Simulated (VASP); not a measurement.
Here is a VASP 6.6.1 calculation.

File INCAR:

```
  ALGO = Normal
  EDIFF = 1E-8
  ENCUT = 520
  GGA = PE
  ISIF = 2
  ISMEAR = -1
  LASPH = True
  LCHARG = False
  LEFG = True
  LREAL = False
  LWAVE = False
  NBANDS = 14
  NELM = 100
  PREC = Accurate
  SIGMA = 0.08
```

KPOINTS

```
k-points
0
Gamma
  13 13 13
```

File POSCAR:

```
Bi
1.0
   -2.0061503543      2.0061503543      2.0061503543
    2.0061503543     -2.0061503543      2.0061503543
    2.0061503543      2.0061503543     -2.0061503543
Bi
1
Direct
    0.0000000000      0.0000000000      0.0000000000
```

Potentials or basis: VASP PAW PBE potentials, release 64 (Bi_d).

Run with:

```console
$ cat potpaw_PBE.64/Bi_d/POTCAR > POTCAR
$ mpirun -np 1 vasp_std > vasp.out
```

(1) What does it give for the pressure?

(2) Estimate the band gap on the k mesh.

Results:

(1) -1.0 GPa.

(2) zero (an odd number of electrons rules out a gap without spin polarisation).

Caveat: spin-orbit coupling is left out, which moves the levels of the heavy elements.

The VASP run behind this took 15 s of wall time on one MPI rank of Intel Xeon 6975P-C (Granite Rapids). The host was shared with other jobs.
